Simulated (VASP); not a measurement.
Set up this calculation in VASP 6.6.1, as the native input.

```
Task                   : single point
Functional             : r2SCAN
Potentials or basis    : VASP PAW PBE potentials, release 64 (Zn, S)
Cutoff                 : 520 eV
k mesh                 : 8 × 8 × 8
Occupations            : gaussian, width 0.01 eV
Spin                   : no spin polarisation
Dipole correction      : no
Further INCAR settings : ALGO = Normal; EDIFF = 1e-06; NBANDS = 16
```

Crystal: ZnS.

```
Zn S
1.0
     2.64063    2.64063    0.00000
    -2.64063    2.64063    0.00000
     0.00000    2.64063    2.75762
Zn S
1 1
Direct
  0.75000 0.25000 0.50000
  0.00000 0.00000 0.00000
```

This cell differs from its parent crystal: in-plane strain -0.02, then relaxed in part.

One way to write it, as run:

POSCAR

```
ZnS
1.0
    2.6406265720      2.6406265720      0.0000000000
   -2.6406265720      2.6406265720      0.0000000000
    0.0000000000      2.6406265720      2.7576162290
Zn S
1 1
Direct
    0.7500000000      0.2500000000      0.5000000000
    0.0000000000      0.0000000000      0.0000000000
```

INCAR.step1

```
SYSTEM = ZnS
PREC = Accurate ; ENCUT = 520
ISMEAR = 0 ; SIGMA = 0.01
LREAL = .FALSE. ; LASPH = .TRUE.
NELM = 80 ; NBANDS = 16
GGA = PE ; ALGO = Normal
EDIFF = 1E-4 ; LWAVE = .TRUE.
LCHARG = .FALSE.
```

INCAR.step2

```
SYSTEM = ZnS
PREC = Accurate ; ENCUT = 520
EDIFF = 1E-6 ; ISMEAR = 0
SIGMA = 0.01 ; LREAL = .FALSE.
LASPH = .TRUE. ; NELM = 80
ALGO = Normal ; ISIF = 2
LWAVE = .FALSE. ; LCHARG = .FALSE.
METAGGA = R2SCAN ; LMIXTAU = .TRUE.
NBANDS = 16 ; ISTART = 1
```

KPOINTS

```
Automatic mesh
0
G
  8 8 8
  0 0 0
```

Potentials or basis: VASP PAW PBE potentials, release 64 (Zn, S).

Command:

```sh
$ cat potpaw_PBE.64/Zn/POTCAR potpaw_PBE.64/S/POTCAR > POTCAR
$ cp INCAR.step1 INCAR
$ mpirun -np 1 vasp_std > vasp.out
$ cp INCAR.step2 INCAR
$ mpirun -np 1 vasp_std > vasp.out
```

Results of the run:

```
Pressure               : 1.4 GPa
Band gap on the k mesh : 2.73 eV
```

Caveat: the cell differs from its parent crystal (in-plane strain -0.02, then relaxed in part); the PAW data sets were made with another functional, which shifts forces and pressure a little.

It took 2.3 min on 1 thread of AMD EPYC 7R13 Processor (Zen 3) (shared host), peak memory 0.15 GiB.
